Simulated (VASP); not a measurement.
# SrTiO3 (Pm-3m) in VASP: notebook

Runs on SrTiO3. Level: PBEsol. Tasks: single point.

Everything below comes from runs of VASP 6.6.1. Logs are shortened: lines on timing, memory, paths and dates and some standing lists are left out, and cuts for length are marked.

## Step 1: The cell of the first run

It takes space group Pm-3m (No. 221, cubic). Conventional cell: a = 3.891 Å, b = 3.891 Å, c = 3.891 Å, α = 90.00°, β = 90.00°, γ = 90.00°. Sr (site symmetry m-3m) has 12 O at 2.75 Å and 8 Ti at 3.37 Å within 3.6 Å. Within 2.6 Å of Ti (site symmetry m-3m) lie 6 O at 1.95 Å. Within 2.6 Å of O (site symmetry 4/mmm) lie 2 Ti at 1.95 Å.

## Step 2: Single point, PBEsol

INCAR reads:

```
SYSTEM = SrTiO3
PREC     = Accurate       ! precision mode
ENCUT    = 600            ! plane-wave cutoff, eV
EDIFF    = 1E-6           ! SCF threshold, eV
ISMEAR   = 0              ! smearing method
SIGMA    = 0.02           ! smearing width, eV
LREAL    = .FALSE.        ! projectors in reciprocal space
LASPH    = .TRUE.         ! aspherical terms in the spheres
NELM     = 120            ! most SCF steps
ALGO     = Normal         ! electronic algorithm
ISIF     = 2              ! what is computed and relaxed
LWAVE    = .FALSE.        ! write WAVECAR
LCHARG   = .TRUE.         ! write CHGCAR
GGA      = PS             ! functional
LELF     = .TRUE.         ! ELF
LVHAR    = .TRUE.       
NBANDS   = 28             ! bands
GGA_COMPAT= .FALSE.
```

KPOINTS reads:

```
regular mesh
0
G
  8 8 8
  0 0 0
```

POSCAR reads:

```
SrTiO3
1.0
    3.8914158889      0.0000000000      0.0000000000
    0.0000000000      3.8914158889      0.0000000000
    0.0000000000      0.0000000000      3.8914158889
Sr Ti O
1 1 3
Direct
    0.0000000000      0.0000000000      0.0000000000
    0.5000000000      0.5000000000      0.5000000000
    0.5000000000      0.5000000000      0.0000000000
    0.0000000000      0.5000000000      0.5000000000
    0.5000000000      0.0000000000      0.5000000000
```

Potentials or basis: VASP PAW PBE potentials, release 64 (Sr_sv, Ti_sv, O).

Started as:

```
> cat potpaw_PBE.64/Sr_sv/POTCAR potpaw_PBE.64/Ti_sv/POTCAR potpaw_PBE.64/O/POTCAR > POTCAR
> mpirun -np 1 vasp_std > vasp.out
```

OUTCAR:

```text
SYSTEM = SrTiO3
   PREC = Accurate
   ENCUT = 600
   EDIFF = 1E-6
   ISMEAR = 0
   LREAL = .FALSE.
   LASPH = .TRUE.
   NELM = 120
   ISIF = 2
   GGA = PS

 ion  position               nearest neighbor table
   1  0.000  0.000  0.000-   3 2.75   4 2.75   5 2.75   4 2.75   5 2.75   3 2.75   4 2.75   4 2.75
                             3 2.75   5 2.75   5 2.75   3 2.75   2 3.37   2 3.37   2 3.37   2 3.37
   2  0.500  0.500  0.500-   3 1.95   4 1.95   5 1.95   3 1.95   5 1.95   4 1.95   1 3.37   1 3.37
                             1 3.37   1 3.37   1 3.37   1 3.37   1 3.37   1 3.37
   3  0.500  0.500  0.000-   2 1.95   2 1.95   1 2.75   1 2.75   1 2.75   1 2.75
   4  0.000  0.500  0.500-   2 1.95   2 1.95   1 2.75   1 2.75   1 2.75   1 2.75
   5  0.500  0.000  0.500-   2 1.95   2 1.95   1 2.75   1 2.75   1 2.75   1 2.75

  LATTYP: Found a simple cubic cell.
 ALAT       =     3.8914158889

  Lattice vectors:

 A1 = (   3.8914158889,   0.0000000000,   0.0000000000)
 A2 = (   0.0000000000,   3.8914158889,   0.0000000000)
 A3 = (   0.0000000000,   0.0000000000,   3.8914158889)

Analysis of symmetry for initial positions (statically):
=====================================================================
 Subroutine PRICEL returns:
 Original cell was already a primitive cell.

 Routine SETGRP: Setting up the symmetry group for a
 simple cubic supercell.

 Subroutine GETGRP returns: Found 48 space group operations
 (whereof 48 operations were pure point group operations)
 out of a pool of 48 trial point group operations.

The static configuration has the point symmetry O_h .

Analysis of symmetry for dynamics (positions and initial velocities):
=====================================================================
 Subroutine PRICEL returns:
 Original cell was already a primitive cell.

 Routine SETGRP: Setting up the symmetry group for a
 simple cubic supercell.

 Subroutine GETGRP returns: Found 48 space group operations
 (whereof 48 operations were pure point group operations)
 out of a pool of 48 trial point group operations.

The dynamic configuration has the point symmetry O_h .

 Subroutine INISYM returns: Found 48 space group operations
 (whereof 48 operations are pure point group operations),
 and found     1 'primitive' translations

----------------------------------------------------------------------------------------

[... 92 lines left out ...]
   ISPIN  =      1    spin polarized calculation?
   LNONCOLLINEAR =      F non collinear calculations
   LSORBIT =      F    spin-orbit coupling
   LASPH  =      T    aspherical Exc in radial PAW
   ENCUT  =  600.0 eV  44.10 Ry    6.64 a.u.   7.77  7.77  7.77*2*pi/ulx,y,z
   NELM   =    120;   NELMIN=  2; NELMDL= -5     # of ELM steps
   EDIFF  = 0.1E-05   stopping-criterion for ELM
   LREAL  =      F    real-space projection
[... 7 lines left out ...]
   TEBEG  =    0.0;   TEEND  =   0.0 temperature during run
   PSTRESS=    0.0 pullay stress
   NELECT =      40.0000    total number of electrons
   NUPDOWN=      -1.0000    fix difference up-down
   EMIN   =  10.00;   EMAX   =-10.00  energy-range for DOS
   EFERMI =   0.00;   METHOD = LEGACY
   ISMEAR =     0;   SIGMA  =   0.02  broadening in eV -4-tet -1-fermi 0-gaus
   EFERMI_NEDOS =   21; number of points for ismear=-14 and -15
   IALGO  =     38    algorithm
   IMIX   =      4    mixing-type and parameters
     AMIX     =   0.40;   BMIX     =  1.00
     AMIX_MAG =   1.60;   BMIX_MAG =  1.00
  volume/ion in A,a.u.               =      11.79        79.53
  Fermi-wavevector in a.u.,A,eV,Ry     =   1.438756  2.718855 28.164320  2.070019
  Thomas-Fermi vector in A             =   2.557688
   LORBIT       =      0    0 simple, 1 ext, 2 COOP (PROOUT), +10 PAW based schemes
   GGA     = PS    functional components
   LHFCALC =     F    Hartree Fock is set to
   AEXX    =    0.0000 exact exchange contribution
   IVDW    =     0    specifies the selected vdW correction
   LEPSILON=     F    determine dielectric tensor
   LRPA    =     F    only Hartree local field effects (RPA)
 non-spin polarized calculation
 Gauss-broadening in eV      SIGMA  =   0.02
  energy-cutoff  :      600.00
  volume of cell :       58.93
 maximum number of plane-waves:      1996
 NGX is ok and might be reduce to    32
   NGX = 15   NGY = 15   NGZ = 15

 number of electron      39.9999983 magnetization

 Free energy of the ion-electron system (eV)
  ---------------------------------------------------
  ext. energy  EPLUGINS =         0.00000000
  ---------------------------------------------------
  free energy    TOTEN  =       -42.02157649 eV

  energy without entropy =      -42.02157649  energy(sigma->0) =      -42.02157649

 E-fermi :   4.2880     XC(G=0): -11.5953

 val. band max:        4.1102470703   @ k =   0.5000   0.5000   0.5000
 cond. band min:       5.9305249220   @ k =   0.0000   0.0000   0.0000
 fundamental gap:      1.8202778517
 Fermi energy:         4.2880065186

 k-point     1 :       0.0000    0.0000    0.0000
  band No.  band energies     occupation
      1     -52.0466      2.00000
      2     -28.5027      2.00000
      3     -28.4161      2.00000
      4     -28.4161      2.00000
      5     -28.4161      2.00000
      6     -13.2878      2.00000
[... 733 lines left out ...]
     27      12.3616      0.00000
     28      12.8723      0.00000

 [... further k-points ...]

------------------------ aborting loop because EDIFF is reached ----------------------------------------

  FORCE on cell =-STRESS in cart. coord.  units (eV):
  Direction    XX          YY          ZZ          XY          YZ          ZX
  --------------------------------------------------------------------------------------
  -------------------------------------------------------------------------------------
  Total        0.1694131      0.1694131      0.1694131      0.0000000      0.0000000     -0.0000000
  in kB        4.6061143      4.6061143      4.6061143      0.0000000      0.0000000     -0.0000000
  external PRESSURE =       4.6061143 kB  Pullay stress =       0.0000000 kB

 VOLUME and BASIS-vectors are now :
 -----------------------------------------------------------------------------
  energy-cutoff  :      600.00
  volume of cell :       58.93
      direct lattice vectors                 reciprocal lattice vectors
     3.891415889  0.000000000  0.000000000     0.256975874  0.000000000  0.000000000
     0.000000000  3.891415889  0.000000000     0.000000000  0.256975874  0.000000000
     0.000000000  0.000000000  3.891415889     0.000000000  0.000000000  0.256975874

 POSITION                                       TOTAL-FORCE (eV/Angst)
 -----------------------------------------------------------------------------------
      0.00000      0.00000      0.00000         0.000000      0.000000      0.000000
      1.94571      1.94571      1.94571         0.000000      0.000000      0.000000
      1.94571      1.94571      0.00000         0.000000      0.000000      0.000000
      0.00000      1.94571      1.94571         0.000000      0.000000      0.000000
      1.94571      0.00000      1.94571         0.000000      0.000000      0.000000
 -----------------------------------------------------------------------------------
    total drift:                                0.000000     -0.000000     -0.000000

  FREE ENERGIE OF THE ION-ELECTRON SYSTEM (eV)
  ---------------------------------------------------
  free  energy   TOTEN  =       -42.0215764893 eV

  energy  without entropy=      -42.0215764893  energy(sigma->0) =      -42.02157649
```

OSZICAR:

```text
N       E                     dE             d eps       ncg     rms          rms(c)
DAV:   1     0.459543485412E+03    0.45954E+03   -0.23297E+04  1960   0.177E+03
DAV:   2    -0.193105603220E+01   -0.46147E+03   -0.44214E+03  2212   0.468E+02
DAV:   3    -0.493226632217E+02   -0.47392E+02   -0.47011E+02  2740   0.142E+02
DAV:   4    -0.515538729260E+02   -0.22312E+01   -0.22264E+01  2920   0.266E+01
DAV:   5    -0.516134164482E+02   -0.59544E-01   -0.59529E-01  2636   0.377E+00    0.272E+01
DAV:   6    -0.421056428536E+02    0.95078E+01   -0.49097E+01  2800   0.637E+01    0.154E+01
DAV:   7    -0.421099560070E+02   -0.43132E-02   -0.68981E+00  2556   0.197E+01    0.114E+01
DAV:   8    -0.421381687918E+02   -0.28213E-01   -0.16403E+00  2320   0.137E+01    0.325E+00
DAV:   9    -0.420317283075E+02    0.10644E+00   -0.40899E-01  2388   0.658E+00    0.118E+00
DAV:  10    -0.420290056329E+02    0.27227E-02   -0.10508E-01  2384   0.212E+00    0.823E-01
DAV:  11    -0.420216189855E+02    0.73866E-02   -0.28842E-02  2992   0.169E+00    0.165E-01
DAV:  12    -0.420216031855E+02    0.15800E-04   -0.19323E-03  2340   0.493E-01    0.121E-01
DAV:  13    -0.420215884101E+02    0.14775E-04   -0.76520E-04  2968   0.201E-01    0.616E-02
DAV:  14    -0.420215840182E+02    0.43920E-05   -0.53997E-05  2388   0.569E-02    0.313E-02
DAV:  15    -0.420215774962E+02    0.65220E-05   -0.16036E-05  2908   0.360E-02    0.180E-02
DAV:  16    -0.420215764668E+02    0.10294E-05   -0.13799E-05  2224   0.283E-02    0.233E-03
DAV:  17    -0.420215764893E+02   -0.22485E-07   -0.97449E-07  1284   0.997E-03
   1 F= -.42021576E+02 E0= -.42021576E+02  d E =-.325655E-38
```

stdout:

```text
POSCAR found type information on POSCAR SrTiO
 POSCAR found :  3 types and       5 ions
 scaLAPACK will be used
 -----------------------------------------------------------------------------
|                                                                             |
|                                                                             |
|     You enforced a specific xc type in the INCAR file but a different       |
|     I HOPE YOU KNOW WHAT YOU ARE DOING!                                     |
|                                                                             |
 -----------------------------------------------------------------------------

 LDA part: xc-table for (Slater+PW92), standard interpolation
 POSCAR, INCAR and KPOINTS ok, starting setup
 FFT: planning ... GRIDC
 FFT: planning ... GRID_SOFT
 FFT: planning ... GRID
 WAVECAR not read
 entering main loop
```

Run time: 62 s. Hardware: 1 thread of Intel Xeon 8481C, shared host; peak memory 0.22 GiB.

Results:

```yaml
Free_energy: -42.0216 eV
Pressure: 0.5 GPa
Band_gap_on_the_k_mesh: 1.82 eV (least direct gap 2.17 eV)
```

Caveat: the PAW data sets were made with another functional, which shifts forces and pressure a little.

## Step 3: Single point, PBEsol

This run uses another cell than the first one, of 11.86 Å³/atom.

INCAR reads:

```
SYSTEM = SrTiO3
  PREC = Accurate
  ENCUT = 600
  EDIFF = 1E-6
  ISMEAR = 0
  SIGMA = 0.1
  LREAL = .False.
  LASPH = .True.
  NELM = 120
  ALGO = Normal
  ISIF = 2
  LWAVE = .False.
  LCHARG = .True.
  GGA = PS
  LELF = .True.
  LVHAR = .True.
  NBANDS = 28
  GGA_COMPAT = .False.
```

KPOINTS reads:

```
regular mesh
0
Gamma
  6 6 6
  0 0 0
```

POSCAR: that of step 2 with these lines changed.

```diff
@@ -2,5 +2,5 @@
 1.0
-    3.8914158889      0.0000000000      0.0000000000
-    0.0000000000      3.8914158889      0.0000000000
-    0.0000000000      0.0000000000      3.8914158889
+    3.9000000000      0.0000000000      0.0000000000
+    0.0000000000      3.9000000000      0.0000000000
+    0.0000000000      0.0000000000      3.9000000000
 Sr Ti O
```

Potentials or basis: VASP PAW PBE potentials, release 64 (Sr_sv, Ti_sv, O).

Started as:

```
> cat potpaw_PBE.64/Sr_sv/POTCAR potpaw_PBE.64/Ti_sv/POTCAR potpaw_PBE.64/O/POTCAR > POTCAR
> mpirun -np 1 vasp_std > vasp.out
```

OUTCAR:

```text
SYSTEM = SrTiO3
   PREC = Accurate
   ENCUT = 600
   EDIFF = 1E-6
   ISMEAR = 0
   LREAL = .False.
   LASPH = .True.
   NELM = 120
   ISIF = 2
   GGA = PS

 ion  position               nearest neighbor table
   1  0.000  0.000  0.000-   3 2.76   4 2.76   5 2.76   4 2.76   5 2.76   3 2.76   4 2.76   4 2.76
                             3 2.76   5 2.76   5 2.76   3 2.76   2 3.38   2 3.38   2 3.38   2 3.38
   2  0.500  0.500  0.500-   3 1.95   4 1.95   5 1.95   3 1.95   5 1.95   4 1.95   1 3.38   1 3.38
                             1 3.38   1 3.38   1 3.38   1 3.38   1 3.38   1 3.38
   3  0.500  0.500  0.000-   2 1.95   2 1.95   1 2.76   1 2.76   1 2.76   1 2.76
   4  0.000  0.500  0.500-   2 1.95   2 1.95   1 2.76   1 2.76   1 2.76   1 2.76
   5  0.500  0.000  0.500-   2 1.95   2 1.95   1 2.76   1 2.76   1 2.76   1 2.76

  LATTYP: Found a simple cubic cell.
 ALAT       =     3.9000000000

  Lattice vectors:

 A1 = (   3.9000000000,   0.0000000000,   0.0000000000)
 A2 = (   0.0000000000,   3.9000000000,   0.0000000000)
 A3 = (   0.0000000000,   0.0000000000,   3.9000000000)

Analysis of symmetry for initial positions (statically):
=====================================================================
[... 177 lines left out ...]
 cond. band min:       5.8636734974   @ k =   0.0000   0.0000   0.0000
 fundamental gap:      1.8076578139
 Fermi energy:         4.6302492216

 k-point     1 :       0.0000    0.0000    0.0000
  band No.  band energies     occupation
      1     -52.1299      2.00000
      2     -28.5768      2.00000
      3     -28.4947      2.00000
      4     -28.4947      2.00000
      5     -28.4947      2.00000
      6     -13.3178      2.00000
[... 609 lines left out ...]
     27      12.5253      0.00000
     28      12.5253      0.00000

------------------------ aborting loop because EDIFF is reached ----------------------------------------

  FORCE on cell =-STRESS in cart. coord.  units (eV):
  Direction    XX          YY          ZZ          XY          YZ          ZX
  --------------------------------------------------------------------------------------
  -------------------------------------------------------------------------------------
  Total       -0.2802459     -0.2802459     -0.2802459      0.0000000      0.0000000      0.0000000
  in kB       -7.5693054     -7.5693054     -7.5693054      0.0000000      0.0000000      0.0000000
  external PRESSURE =      -7.5693054 kB  Pullay stress =       0.0000000 kB

 VOLUME and BASIS-vectors are now :
 -----------------------------------------------------------------------------
  energy-cutoff  :      600.00
  volume of cell :       59.32
      direct lattice vectors                 reciprocal lattice vectors
     3.900000000  0.000000000  0.000000000     0.256410256  0.000000000  0.000000000
     0.000000000  3.900000000  0.000000000     0.000000000  0.256410256  0.000000000
     0.000000000  0.000000000  3.900000000     0.000000000  0.000000000  0.256410256

 POSITION                                       TOTAL-FORCE (eV/Angst)
 -----------------------------------------------------------------------------------
      0.00000      0.00000      0.00000         0.000000      0.000000      0.000000
      1.95000      1.95000      1.95000         0.000000      0.000000      0.000000
      1.95000      1.95000      0.00000         0.000000      0.000000      0.000000
      0.00000      1.95000      1.95000         0.000000      0.000000      0.000000
      1.95000      0.00000      1.95000         0.000000      0.000000      0.000000
 -----------------------------------------------------------------------------------
    total drift:                                0.000000     -0.000000     -0.000000

  FREE ENERGIE OF THE ION-ELECTRON SYSTEM (eV)
  ---------------------------------------------------
  free  energy   TOTEN  =       -42.0214551903 eV

  energy  without entropy=      -42.0214551903  energy(sigma->0) =      -42.02145519
```

OSZICAR:

```text
N       E                     dE             d eps       ncg     rms          rms(c)
DAV:   1     0.457367325399E+03    0.45737E+03   -0.23251E+04  1120   0.176E+03
DAV:   2     0.105511451175E+01   -0.45631E+03   -0.43492E+03  1220   0.464E+02
DAV:   3    -0.493559574905E+02   -0.50411E+02   -0.49942E+02  1560   0.144E+02
DAV:   4    -0.515908516239E+02   -0.22349E+01   -0.22301E+01  1668   0.271E+01
DAV:   5    -0.516430706244E+02   -0.52219E-01   -0.52205E-01  1544   0.346E+00    0.270E+01
DAV:   6    -0.420940870295E+02    0.95490E+01   -0.48476E+01  1572   0.634E+01    0.153E+01
DAV:   7    -0.421123314217E+02   -0.18244E-01   -0.72376E+00  1464   0.196E+01    0.112E+01
DAV:   8    -0.421394883915E+02   -0.27157E-01   -0.17004E+00  1344   0.136E+01    0.323E+00
DAV:   9    -0.420316438309E+02    0.10784E+00   -0.42343E-01  1336   0.663E+00    0.113E+00
DAV:  10    -0.420291099466E+02    0.25339E-02   -0.10361E-01  1368   0.206E+00    0.836E-01
DAV:  11    -0.420215097380E+02    0.76002E-02   -0.26389E-02  1672   0.162E+00    0.178E-01
DAV:  12    -0.420214741233E+02    0.35615E-04   -0.17069E-03  1336   0.394E-01    0.115E-01
DAV:  13    -0.420214719877E+02    0.21356E-05   -0.76716E-04  1664   0.202E-01    0.569E-02
DAV:  14    -0.420214623784E+02    0.96093E-05   -0.47748E-05  1364   0.575E-02    0.303E-02
DAV:  15    -0.420214562352E+02    0.61432E-05   -0.19464E-05  1636   0.397E-02    0.181E-02
DAV:  16    -0.420214551608E+02    0.10744E-05   -0.12692E-05  1316   0.306E-02    0.201E-03
DAV:  17    -0.420214551903E+02   -0.29480E-07   -0.67018E-07   684   0.752E-03
   1 F= -.42021455E+02 E0= -.42021455E+02  d E =-.416999E-17
```

stdout:

```text
POSCAR found type information on POSCAR SrTiO
 POSCAR found :  3 types and       5 ions
 scaLAPACK will be used
 -----------------------------------------------------------------------------
|                                                                             |
|                                                                             |
|     You enforced a specific xc type in the INCAR file but a different       |
|     I HOPE YOU KNOW WHAT YOU ARE DOING!                                     |
|                                                                             |
 -----------------------------------------------------------------------------

 LDA part: xc-table for (Slater+PW92), standard interpolation
 POSCAR, INCAR and KPOINTS ok, starting setup
 FFT: planning ... GRIDC
 FFT: planning ... GRID_SOFT
 FFT: planning ... GRID
 WAVECAR not read
 entering main loop
```

Run time: 41 s. Hardware: 1 thread of Intel Xeon 8481C, shared host; peak memory 0.2 GiB.

What came out:

| Item | Value |
| --- | --- |
| Free energy | -42.0215 eV |
| Pressure | -0.8 GPa |
| Band gap on the k mesh | 1.81 eV (least direct gap 2.16 eV) |

Caveat: the PAW data sets were made with another functional, which shifts forces and pressure a little. A k mesh can miss the band edges.
